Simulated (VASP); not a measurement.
# GaP (R3m) in VASP: a series of runs, part 2 of 2

VASP 6.6.1.

## Step 3: Single point, PBE (epitaxial 111 strain -1.0%)

Contents of INCAR:

```
PREC = Accurate
ENCUT = 500
EDIFF = 1E-6
ISMEAR = -1
SIGMA = 0.02
LREAL = False
LASPH = True
NELM = 120
ALGO = Normal
ISIF = 2
LWAVE = False
LCHARG = True
GGA = PE
LELF = True
LVHAR = True
NBANDS = 16
GGA_COMPAT = False
```

Contents of KPOINTS:

```
Automatic mesh
0
Gamma
  8 8 8
```

Contents of POSCAR:

```
GaP
1.0
    0.0262915783      2.7244368729      2.7244368729
    2.7244368729      0.0262915783      2.7244368729
    2.7244368729      2.7244368729      0.0262915783
Ga P
1 1
Direct
    0.0006548888      0.0006548888      0.0006548888
    0.2493451112      0.2493451112      0.2493451112
```

Potentials or basis: VASP PAW PBE potentials, release 64 (Ga_d, P).

The run is started by

```console
$ cat potpaw_PBE.64/Ga_d/POTCAR potpaw_PBE.64/P/POTCAR > POTCAR
$ mpirun -np 1 vasp_std > vasp.out
```

Wall time 35 s (1 thread of AMD EPYC 9R45 (Zen 5), shared host); peak memory 0.15 GiB.

Results (log left out):

```
Free energy            : -9.1013 eV
Pressure               : 3.8 GPa
Largest force          : 0.009 eV/Å
Band gap on the k mesh : 1.55 eV, indirect (least direct gap 1.90 eV)
```

Forces on the atoms (eV/Å):
```
Ga   0.005  0.005  0.005
P   -0.005 -0.005 -0.005
```

Stress tensor (GPa, compression positive):
```
 3.82 -0.68 -0.68
-0.68  3.82 -0.68
-0.68 -0.68  3.82
```

Levels at points of the mesh, in eV from the valence-band top:
| k point | band 7 | band 8 | band 9 | band 10 | band 11 | band 12 |
| --- | --- | --- | --- | --- | --- | --- |
| (0.00, 0.00, 0.00) | -0.12 | 0.00 | 0.00 | 1.90 | 3.75 | 3.90 |
| (0.50, 0.00, 0.00) | -6.75 | -1.23 | -1.17 | 1.63 | 4.62 | 4.69 |
| (0.50, 0.50, 0.00) | -6.86 | -2.83 | -2.72 | 1.55 | 1.80 | 10.64 |
| (0.50, 0.50, 0.50) | -6.79 | -1.11 | -1.11 | 1.83 | 4.75 | 4.75 |

Caveat: the cell differs from its parent crystal (epitaxial 111 strain -1.0%). A k mesh can miss the band edges.

## Step 4: Single point, PBE (epitaxial 111 strain +2.0%)

Contents of INCAR:

```
SYSTEM = GaP
  PREC = Accurate
  ENCUT = 500
  EDIFF = 1E-6
  ISMEAR = -1
  SIGMA = 0.02
  LREAL = .FALSE.
  LASPH = .TRUE.
  NELM = 120
  ALGO = Normal
  ISIF = 2
  LWAVE = .FALSE.
  LCHARG = .TRUE.
  GGA = PE
  LELF = .TRUE.
  LVHAR = .TRUE.
  NBANDS = 16
  GGA_COMPAT = .FALSE.
```

Contents of KPOINTS:

```
Automatic mesh
0
G
  8 8 8
  0 0 0
```

Contents of POSCAR:

```
GaP
1.0
   -0.0511634625      2.7287438107      2.7287438107
    2.7287438107     -0.0511634625      2.7287438107
    2.7287438107      2.7287438107     -0.0511634625
Ga P
1 1
Direct
   -0.0011616816     -0.0011616816     -0.0011616816
    0.2511616816      0.2511616816      0.2511616816
```

The run is started by

```console
$ cat potpaw_PBE.64/Ga_d/POTCAR potpaw_PBE.64/P/POTCAR > POTCAR
$ mpirun -np 1 vasp_std > vasp.out
```

It took 35 s on 1 thread of AMD EPYC 9R45 (Zen 5), shared host; peak memory 0.14 GiB.

It converged, with:

```yaml
Free_energy: -9.1168 eV
Pressure: -0.1 GPa
Largest_force: 0.018 eV/Å
Band_gap_on_the_k_mesh: 1.19 eV, indirect (least direct gap 1.42 eV)
```

Forces in eV/Å, atoms in the order of the input:
```
Ga  -0.011 -0.011 -0.011
P    0.011  0.011  0.011
```

Stress tensor (GPa, compression positive):
```
-0.12  1.21  1.21
 1.21 -0.12  1.21
 1.21  1.21 -0.12
```

Levels at points of the mesh, in eV from the valence-band top:
```tsv
k point	band 7	band 8	band 9	band 10	band 11	band 12
(0.00, 0.00, 0.00)	-0.18	-0.18	0.00	1.42	3.67	3.67
(0.50, 0.00, 0.00)	-6.59	-1.19	-1.10	1.54	4.59	4.73
(0.50, 0.50, 0.00)	-6.72	-2.79	-2.58	1.51	1.83	10.09
(0.50, 0.50, 0.50)	-6.53	-1.32	-1.32	1.19	4.48	4.48
```

Caveat: the cell differs from its parent crystal (epitaxial 111 strain +2.0%). A k mesh can miss the band edges.

## Step 5: Single point, r2SCAN, non-collinear spin, zero start, spin-orbit coupling (epitaxial 111 strain +2.0%)

POSCAR is that of step 4.

Contents of INCAR.step1:

```
SYSTEM = GaP
ALGO = Normal ; EDIFF = 1E-4
ENCUT = 520 ; GGA = PE
GGA_COMPAT = .FALSE. ; ISMEAR = -1
LASPH = .TRUE. ; LCHARG = .FALSE.
LNONCOLLINEAR = .TRUE. ; LREAL = .FALSE.
LSORBIT = .TRUE. ; LWAVE = .TRUE.
MAGMOM = 0 0 0 0 0 0 ; NBANDS = 30
NELM = 150 ; PREC = Accurate
SIGMA = 0.02
```

Contents of INCAR.step2:

```
SYSTEM = GaP
ALGO = Normal ; EDIFF = 1E-6
ENCUT = 520 ; GGA_COMPAT = .FALSE.
ISIF = 2 ; ISMEAR = -1
ISTART = 1 ; LASPH = .TRUE.
LCHARG = .FALSE. ; LMIXTAU = .TRUE.
LNONCOLLINEAR = .TRUE. ; LORBIT = 11
LORBMOM = .TRUE. ; LREAL = .FALSE.
LSORBIT = .TRUE. ; LWAVE = .FALSE.
MAGMOM = 0 0 0 0 0 0 ; METAGGA = R2SCAN
NBANDS = 30 ; NELM = 150
PREC = Accurate ; SIGMA = 0.02
```

Contents of KPOINTS:

```
k-points
0
G
  8 8 8
  0 0 0
```

The run is started by

```console
$ cat potpaw_PBE.64/Ga_d/POTCAR potpaw_PBE.64/P/POTCAR > POTCAR
$ cp INCAR.step1 INCAR
$ mpirun -np 1 vasp_ncl > vasp.out
$ cp INCAR.step2 INCAR
$ mpirun -np 1 vasp_ncl > vasp.out
```

Run time: 40 min. Hardware: 1 thread of Oxide Virtual Turin-like, shared host; peak memory 0.43 GiB.

The run converged. Its results:

```
Free energy                                           : -21.4483 eV
Pressure                                              : -2.6 GPa
Net moment                                            : 0.00 μB per cell
Valence electrons inside the program's atomic spheres : Ga 11.65; P 2.53
```

Stress tensor (GPa, compression positive):
```
-2.62  1.29  1.29
 1.29 -2.62  1.29
 1.29  1.29 -2.62
```

Moments on the atoms (μB; x, y, z):
```
Ga  0.00 0.00 0.00
P   0.00 0.00 0.00
```

Caveat: the cell differs from its parent crystal (epitaxial 111 strain +2.0%); the PAW data sets were made with another functional, which shifts forces and pressure a little.

## Step 6: Single point, r2SCAN, non-collinear spin, zero start, spin-orbit coupling (epitaxial 111 strain +3.0%)

Contents of POSCAR:

```
GaP
1.0
   -0.0760030886      2.7311581774      2.7311581774
    2.7311581774     -0.0760030886      2.7311581774
    2.7311581774      2.7311581774     -0.0760030886
Ga P
1 1
Direct
   -0.0017104859     -0.0017104859     -0.0017104859
    0.2517104859      0.2517104859      0.2517104859
```

Contents of INCAR.step1:

```
ALGO     = Normal         # electronic algorithm
EDIFF    = 1E-4           # SCF threshold, eV
ENCUT    = 520            # plane-wave cutoff, eV
GGA      = PE             # functional
GGA_COMPAT= F            
ISMEAR   = -1             # smearing method
LASPH    = T              # aspherical terms in the spheres
LCHARG   = F              # write CHGCAR
LNONCOLLINEAR= T              # non-collinear magnetism
LREAL    = F              # projectors in reciprocal space
LSORBIT  = T              # spin-orbit coupling
LWAVE    = T              # write WAVECAR
MAGMOM   = 0 0 0 0 0 0    # initial moments
NBANDS   = 30             # bands
NELM     = 150            # most SCF steps
PREC     = Accurate       # precision mode
SIGMA    = 0.02           # smearing width, eV
```

Contents of INCAR.step2:

```
ALGO     = Normal         # electronic algorithm
EDIFF    = 1E-6           # SCF threshold, eV
ENCUT    = 520            # plane-wave cutoff, eV
GGA_COMPAT= F            
ISIF     = 2              # what is computed and relaxed
ISMEAR   = -1             # smearing method
ISTART   = 1            
LASPH    = T              # aspherical terms in the spheres
LCHARG   = F              # write CHGCAR
LMIXTAU  = T            
LNONCOLLINEAR= T              # non-collinear magnetism
LORBIT   = 11             # projections on sites
LORBMOM  = T            
LREAL    = F              # projectors in reciprocal space
LSORBIT  = T              # spin-orbit coupling
LWAVE    = F              # write WAVECAR
MAGMOM   = 0 0 0 0 0 0    # initial moments
METAGGA  = R2SCAN         # meta-GGA
NBANDS   = 30             # bands
NELM     = 150            # most SCF steps
PREC     = Accurate       # precision mode
SIGMA    = 0.02           # smearing width, eV
```

Contents of KPOINTS:

```
k-points
0
Gamma
  8 8 8
```

Potentials or basis: VASP PAW PBE potentials, release 64 (Ga_d, P).

The run is started by

```console
$ cat potpaw_PBE.64/Ga_d/POTCAR potpaw_PBE.64/P/POTCAR > POTCAR
$ cp INCAR.step1 INCAR
$ mpirun -np 1 vasp_ncl > vasp.out
$ cp INCAR.step2 INCAR
$ mpirun -np 1 vasp_ncl > vasp.out
```

It took 38 min on 1 thread of Oxide Virtual Turin-like, shared host; peak memory 0.43 GiB.

The run converged. Its results:

| Quantity | Value |
| --- | --- |
| Free energy | -21.4241 eV |
| Pressure | -3.7 GPa |
| Largest force | 0.008 eV/Å |
| Net moment | 0.00 μB per cell |
| Valence electrons inside the program's atomic spheres | Ga 11.63; P 2.52 |

Forces on the atoms (eV/Å):
```
Ga   0.005  0.005  0.005
P   -0.005 -0.005 -0.005
```

Stress tensor (GPa, compression positive):
```
-3.74  1.84  1.84
 1.84 -3.74  1.84
 1.84  1.84 -3.74
```

Moments on the atoms (μB; x, y, z):
```
Ga  0.00 0.00 0.00
P   0.00 0.00 0.00
```

Caveat: the cell differs from its parent crystal (epitaxial 111 strain +3.0%); the PAW data sets were made with another functional, which shifts forces and pressure a little.

## Step 7: The runs side by side

```csv
level,spin,cell,cutoff (eV),gap on the mesh (eV),pressure (GPa),moment (μB),largest force (eV/Å)
PBE,off,"a = 3.852 Å, angles 58.7°, 2 atoms",500,1.41,5.4,-,0.01
PBE,off,"a = 3.853 Å, angles 59.4°, 2 atoms",500,1.55,3.8,-,0.01
PBE,off,"a = 3.859 Å, angles 61.2°, 2 atoms",500,1.19,-0.1,-,0.02
r2SCAN,"non-collinear, zero start, SOC","a = 3.859 Å, angles 61.2°, 2 atoms",520,-,-2.6,0.00,-
r2SCAN,"non-collinear, zero start, SOC","a = 3.863 Å, angles 61.8°, 2 atoms",520,-,-3.7,0.00,0.01
```

Alike in all rows: task single point; potentials or basis VASP PAW PBE potentials, release 64 (Ga_d, P); k mesh 8 × 8 × 8; smearing fermi-dirac 0.02 eV.

Caveats: the PAW data sets were made with another functional, which shifts forces and pressure a little (some runs).

Total energies depend on the potentials used, so only differences within one code and one set of settings carry meaning.
